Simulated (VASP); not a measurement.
The system is FeGe.

```
Fe Ge
1.0
     4.34438    0.00000    0.00000
     0.00000    4.34438    0.00000
     0.00000    0.00000    4.34438
Fe Ge
4 4
Direct
  0.13522 0.13522 0.13522
  0.36478 0.86478 0.63522
  0.63522 0.36478 0.86478
  0.86478 0.63522 0.36478
  0.84186 0.84186 0.84186
  0.65814 0.15814 0.34186
  0.34186 0.65814 0.15814
  0.15814 0.34186 0.65814
```

* Program: VASP 6.6.1
* Task: relaxation of the atoms
* Functional: PBE
* Potentials or basis: VASP PAW PBE potentials, release 64 (Fe, Ge_d)
* Cutoff: 520 eV
* k mesh: 10 × 10 × 10
* Occupations: gaussian, width 0.03 eV
* Spin: collinear spin, ferromagnetic start
* Starting moments: [1.2, 1.2, 1.2, 1.2, 0.0, 0.0, 0.0, 0.0] μB

At the start: pressure 58.7 GPa; volume 10.25 Å³/atom.

Question: Where does the relaxation end?

Answer: Over 7 steps the energy falls by 11.2 meV/atom at a fixed cell; space group P2_13 (No. 198, to 0.1 Å) before and after; moment 0.00 μB per cell.

The path:
| step | energy change (eV) | largest force (eV/Å) | pressure (GPa) |
| --- | --- | --- | --- |
| 1 | 0.0000 | 0.9506 | 58.69 |
| 2 | -0.0880 | 0.1387 | 56.92 |
| 3 | -0.0880 | 0.1406 | 56.90 |
| 4 | -0.0897 | 0.0131 | 56.70 |
| 5 | -0.0897 | 0.0069 | 56.75 |
| 6 | -0.0897 | 0.0073 | 56.75 |
| 7 | -0.0897 | 0.0014 | 56.76 |

Final structure:
```xyz
8
Lattice="4.3444 0.0000 0.0000 0.0000 4.3444 0.0000 0.0000 0.0000 4.3444" Properties=species:S:1:pos:R:3 pbc="T T T"
Fe    0.6150    0.6150    0.6150
Fe    1.5572    3.7293    2.7872
Fe    2.7872    1.5572    3.7293
Fe    3.7293    2.7872    1.5572
Ge    3.6562    3.6562    3.6562
Ge    2.8604    0.6882    1.4840
Ge    1.4840    2.8604    0.6882
Ge    0.6882    1.4840    2.8604
```

Caveat: the moments typed at the start vanished in this run.

The PBE relaxation behind this (8 atoms in its input) took 3.1 min of wall time on 8 MPI ranks of Intel Xeon 6975P-C (Granite Rapids). Launch command: `mpirun -np 8 vasp_std > vasp.out`. The host was shared, so the time is rough.
